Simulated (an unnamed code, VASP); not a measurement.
# CdSe: VASP beside the unnamed code

POSCAR

```
CdSe
1.0
    4.2984999142      0.0000000000      0.0000000000
   -2.1492499571      3.7226101239      0.0000000000
    0.0000000000      0.0000000000      7.3659600000
Cd Se
2 2
Direct
    0.6666666667      0.3333333333      0.0000000000
    0.3333333333      0.6666666667      0.5000000000
    0.6666666667      0.3333333333      0.3750000000
    0.3333333333      0.6666666667      0.8750000000
```

INCAR.step1

```
SYSTEM = CdSe
ALGO     = Normal         ! electronic algorithm
EDIFF    = 1E-4           ! SCF threshold, eV
ENCUT    = 520            ! plane-wave cutoff, eV
GGA      = PE             ! functional
ISMEAR   = 0              ! smearing method
LASPH    = .TRUE.         ! aspherical terms in the spheres
LCHARG   = .FALSE.        ! write CHGCAR
LREAL    = .FALSE.        ! projectors in reciprocal space
LWAVE    = .TRUE.         ! write WAVECAR
NBANDS   = 26             ! bands
NELM     = 80             ! most SCF steps
PREC     = Accurate       ! precision mode
SIGMA    = 0.05           ! smearing width, eV
```

INCAR.step2

```
SYSTEM = CdSe
ALGO     = Normal         ! electronic algorithm
EDIFF    = 1E-6           ! SCF threshold, eV
ENCUT    = 520            ! plane-wave cutoff, eV
ISIF     = 2              ! what is computed and relaxed
ISMEAR   = 0              ! smearing method
ISTART   = 1            
LASPH    = .TRUE.         ! aspherical terms in the spheres
LCHARG   = .FALSE.        ! write CHGCAR
LMIXTAU  = .TRUE.       
LREAL    = .FALSE.        ! projectors in reciprocal space
LWAVE    = .FALSE.        ! write WAVECAR
METAGGA  = R2SCAN         ! meta-GGA
NBANDS   = 26             ! bands
NELM     = 80             ! most SCF steps
PREC     = Accurate       ! precision mode
SIGMA    = 0.05           ! smearing width, eV
```

The input KPOINTS:

```
k-points
0
G
  6 6 4
  0 0 0
```

Input for the unnamed code:

```yaml
crystal:
  lattice:
    - [4.2984999142, 0.0, 0.0]
    - [-2.1492499571, 3.7226101239, 0.0]
    - [0.0, 0.0, 7.36596]
  atoms:
    - { symbol: Cd, position: [0.6666666667, 0.3333333333, 0.0] }
    - { symbol: Cd, position: [0.3333333333, 0.6666666667, 0.5] }
    - { symbol: Se, position: [0.6666666667, 0.3333333333, 0.375] }
    - { symbol: Se, position: [0.3333333333, 0.6666666667, 0.875] }
basis:
  ecutwfc: 500
kpoints:
  mp_grid: { grid: [6, 6, 4] }
hamiltonian:
  xc: r2scan
scf:
  occupations: { method: gaussian, width: 0.05 }
output:
  forces: true
  stress: true
  eigenvalues: true
```

Change from the starting cell: strain +0.000 along x and y, +0.050 along z, atoms carried along.

Alike in both runs: task single point; functional r2SCAN; k mesh 6 × 6 × 4; occupations gaussian, width 0.05 eV; no spin polarisation.

```csv
,VASP,unnamed code
version,VASP 6.6.1,unnamed code
potentials or method,"VASP PAW PBE potentials, release 64 (Cd, Se)","scalar-relativistic, plane waves, PAW"
plane-wave cutoff (eV),520,500
valence electrons in the cell,36,72
```

```tsv
	VASP	unnamed code	unnamed code less VASP
gap on the k mesh at the Fermi level (eV)	0.97	0.99	+0.012
least direct gap on the mesh (eV)	0.97	0.99	+0.012
pressure (GPa)	-0.6	-0.8	-0.22
traceless stress, the component that is largest in VASP (GPa)	-2.42	-2.38	+0.046
rms of the force components (eV/Å)	0.133	0.128	-0.0055
```

VASP's potentials were made for PBE, not for r2SCAN. Atom by atom the forces differ by 0.006 eV/Å (rms over components). The functional is the same, so the differences come from potentials, cutoffs and numerics. VASP's potentials hold 36 valence electrons a cell and the unnamed code's 72, so a difference there can come from the potentials and not from the codes.

How long it took:

|  | VASP | unnamed code |
| --- | --- | --- |
| wall time | not given | 18 s |
| run on | 1 core | 1 thread |
| processor | Intel Xeon 8259CL | Arm Neoverse V2 |
| launch command | `mpirun -np 1 vasp_std > vasp.out` | `dft run input.yaml --threads 1 --pin off --max-ram 2560MiB --backend cpu --events-out ev --progress --plain --runs-dir out` |

Each time is that of a single run on a host shared with other jobs, which can slow it. A time includes anything else that the run computed. The unnamed code was a development build.
